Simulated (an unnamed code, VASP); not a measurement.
## Ge: VASP beside the unnamed code

```
Ge
1.0
     4.02269    0.00000    0.00000
    -2.01134    3.48375    0.00000
     0.00000    0.00000   18.86852
Ge
4
Direct
  0.33333 0.66667 0.27476
  0.66667 0.33333 0.23849
  0.00000 0.44444 0.53626
  0.33333 0.11111 0.50000
```

Alike in both runs: task single point; functional PBE; dispersion D3(BJ); k mesh 9 × 9 × 1; occupations gaussian, width 0.1 eV; no spin polarisation.

|  | VASP | unnamed code |
| --- | --- | --- |
| version | VASP 6.6.1 | unnamed code |
| potentials or method | VASP PAW PBE potentials, release 64 (Ge_d) | scalar-relativistic, plane waves, PAW |
| plane-wave cutoff (eV) | 520 | 420 |
| valence electrons in the cell | 56 | 56 |

|  | VASP | unnamed code | unnamed code less VASP |
| --- | --- | --- | --- |
| gap on the k mesh at the Fermi level (eV) | 0.28 | 0.28 | 0.000 |
| least direct gap on the mesh (eV) | 0.28 | 0.28 | 0.000 |
| rms of the force components (eV/Å) | 0.045 | 0.045 | +0.0003 |

Atom by atom the forces differ by 0.001 eV/Å (rms over components).

How long it took:

|  | VASP | unnamed code |
| --- | --- | --- |
| wall time | not given | 14 s |
| run on | 1 core | 1 thread |
| processor | virtual AMD Turin | Intel Xeon 6975P-C (Granite Rapids) |
| launch command | `mpirun -np 1 vasp_std > vasp.out` | `dft run input.yaml --threads 1 --pin off --max-ram 3072MiB --backend cpu --events-out ev --progress --plain --runs-dir out` |

Each run was timed once on a shared host, so it is rough. A time includes anything else that the run computed. The unnamed code was a development build.
